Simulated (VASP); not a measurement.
Input of a VASP 6.6.1 run:

The input INCAR:

```
SYSTEM = CdSe
ALGO = Normal
EDIFF = 1E-6
EDIFFG = -0.01
ENCUT = 600
GGA = PE
IBRION = 2
ISIF = 3
ISMEAR = 0
LASPH = .True.
LCHARG = .False.
LREAL = .False.
LWAVE = .False.
NELM = 60
NSW = 100
PREC = Accurate
SIGMA = 0.1
```

File KPOINTS:

```
k-points
0
Gamma
  16 16 16
  0 0 0
```

The input POSCAR:

```
CdSe
1.0
    0.0000000000      2.8664912107      2.8664912107
    2.8664912107      0.0000000000      2.8664912107
    2.8664912107      2.8664912107      0.0000000000
Cd Se
1 1
Direct
    0.5000000000      0.5000000000      0.5000000000
    0.0000000000      0.0000000000      0.0000000000
```

Potentials or basis: VASP PAW PBE potentials, release 64 (Cd, Se).

The run is started by

```sh
$ cat potpaw_PBE.64/Cd/POTCAR potpaw_PBE.64/Se/POTCAR > POTCAR
$ mpirun -np 1 vasp_std > vasp.out
```

What does it give for the band gap on the k mesh?

Zero (bands 9 and 10 overlap by 0.44 eV).

What does it give for the relaxed volume?

23.71 Å³/atom.

Predict the space group after relaxing (to 0.1 Å).

Fm-3m (No. 225).

What does it give for the relaxed cell?

a = 4.063 Å, b = 4.063 Å, c = 4.063 Å, α = 60.00°, β = 60.00°, γ = 60.00°.

Step by step:
```csv
step,energy change (eV),largest force (eV/Å),pressure (GPa),volume (Å³)
1,0.0000,0.0000,0.41,47.11
2,-0.0004,0.0000,-0.10,47.52
3,-0.0004,0.0000,0.01,47.43
```

Caveat: semilocal functionals underestimate gaps, and a narrow one can read as zero.

Run time: the PBE cell relaxation behind this (2 atoms in its input) took 53 s (wall time) on one MPI rank of Intel Xeon 6975P-C (Granite Rapids). The host was shared, so the time is rough.
